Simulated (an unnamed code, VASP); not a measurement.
**Hg in VASP and in the unnamed code**

Contents of INCAR:

```
SYSTEM = Hg
ALGO     = Normal         ! electronic algorithm
EDIFF    = 1E-7           ! SCF threshold, eV
EDIFFG   = -0.01          ! ionic threshold
ENCUT    = 550            ! plane-wave cutoff, eV
GGA      = RP             ! functional
GGA_COMPAT= .False.      
IBRION   = 2              ! ionic algorithm
ISIF     = 3              ! what is computed and relaxed
ISMEAR   = -1             ! smearing method
LASPH    = .True.         ! aspherical terms in the spheres
LCHARG   = .False.        ! write CHGCAR
LREAL    = .False.        ! projectors in reciprocal space
LWAVE    = .False.        ! write WAVECAR
NELM     = 120            ! most SCF steps
NELMIN   = 4            
NSW      = 80             ! ionic steps
PREC     = Accurate       ! precision mode
SIGMA    = 0.1            ! smearing width, eV
```

Contents of KPOINTS:

```
k-points
0
Gamma
  11 11 6
  0 0 0
```

The input POSCAR:

```
Hg
1.0
    3.1954827370      0.0000000000      0.0000000000
   -1.5977413685      2.7673692276      0.0000000000
    0.0000000000      0.0000000000      5.2182233095
Hg
2
Direct
    0.3333333333      0.6666666667      0.2500000000
    0.6666666667      0.3333333333      0.7500000000
```

Input for the unnamed code:

```yaml
crystal:
  lattice:
    - [3.195482737, 0.0, 0.0]
    - [-1.5977413685, 2.7673692276, 0.0]
    - [0.0, 0.0, 5.2182233095]
  atoms:
    - { symbol: Hg, position: [0.3333333333, 0.6666666667, 0.25] }
    - { symbol: Hg, position: [0.6666666667, 0.3333333333, 0.75] }
hamiltonian:
  xc: rpbe
  pseudopotentials:
    kind: paw
    paw:
      Hg: "pseudopotentials/Hg.paw"
basis:
  ecutwfc: 420
  fft_grid_basis: typed
kpoints:
  mp_grid: { grid: [11, 11, 6], shift: [0, 0, 0] }
magnetization:
  spin_polarized: false
scf:
  occupations: { method: fermi_dirac, width: 0.1 }
relax:
  max_steps: 60
  f_tol: 0.01
  cell: {}
output:
  write_density: true
  write_potential: true
  elf: true
  volumetric_format: npy
```

Alike in both runs: task relaxation of cell and atoms; functional RPBE; k mesh 11 × 11 × 6; occupations fermi-dirac, width 0.1 eV; no spin polarisation.

|  | VASP | unnamed code |
| --- | --- | --- |
| version | VASP 6.6.1 | unnamed code |
| potentials or method | VASP PAW PBE potentials, release 64 (Hg_sv_GW) | plane waves (420 eV) with PAW, scalar-relativistic |
| plane-wave cutoff (eV) | 550 | 420 |
| valence electrons in the cell | 40 | 40 |

The unnamed code gave:

* relaxed volume (Å³/atom): 95.70
* relaxed length of the cell vector where the two differ most in proportion (Å): 8.326

**Question.** Estimate VASP's values.

**Answer.** Relaxed volume (Å³/atom): 31.17; relaxed length of the cell vector where the two differ most in proportion (Å): 5.696.

VASP's potentials were made for PBE, not for RPBE. One of these differences is far larger than is usual between the two programs; its cause wasn't traced. The unnamed code's warnings: xc potential rough in thin density.

Spin-orbit coupling is off throughout. Noted on VASP's run: the volume moved by over 15 %.
